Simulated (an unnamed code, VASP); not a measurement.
# TiW2N3: VASP beside the unnamed code

```
Ti W N
1.0
     2.87854    0.00000    0.00000
    -1.43927    2.49289    0.00000
     0.00000    0.00000    8.48255
Ti W N
1 2 3
Direct
  0.33333 0.66667 0.00000
  0.33333 0.66667 0.33055
  0.33333 0.66667 0.66945
  0.00000 0.00000 0.82941
  0.00000 0.00000 0.17059
  0.00000 0.00000 0.50000
```

Alike in both runs: functional PBE; k mesh 6 × 6 × 2; occupations gaussian, width 0.1 eV; collinear spin.

The unnamed code relaxed the structure, and its values are those at the end. VASP's run is a single point on that final structure, the one shown.

```csv
,VASP,unnamed code
version,VASP 6.6.1,unnamed code
potentials or method,"VASP PAW PBE potentials, release 64 (Ti_sv, W_sv, N)","scalar-relativistic, plane waves, PAW"
plane-wave cutoff (eV),600,420
valence electrons in the cell,55,55
```

```csv
,VASP,unnamed code,unnamed code less VASP
gap on the k mesh at the Fermi level (eV),none,none,-
pressure (GPa),0.7,-0.3,-1.08
rms of the force components (eV/Å),0.018,0.001,-0.0165
net moment per atom (μB),0.00,0.00,0.000
```

A gap of «none» marks a metal or a gap that the smearing closes. The unnamed code's warnings: seeded moment not kept.

The k mesh is coarse, so the values compare programs but aren't converged. Spin-orbit coupling is off throughout.

How long it took:

- unnamed code: 120 s of wall time on 1 thread of an Intel Xeon at 2.5 GHz (Skylake/Cascade Lake), started by `dft run input.yaml --threads 1 --pin off --max-ram 2560MiB --backend cpu --events-out ev --progress --plain --runs-dir out`.

Each run was timed once on a shared host, so it is rough. The unnamed code's time covers its whole relaxation, of 6 steps. The unnamed code was a development build.
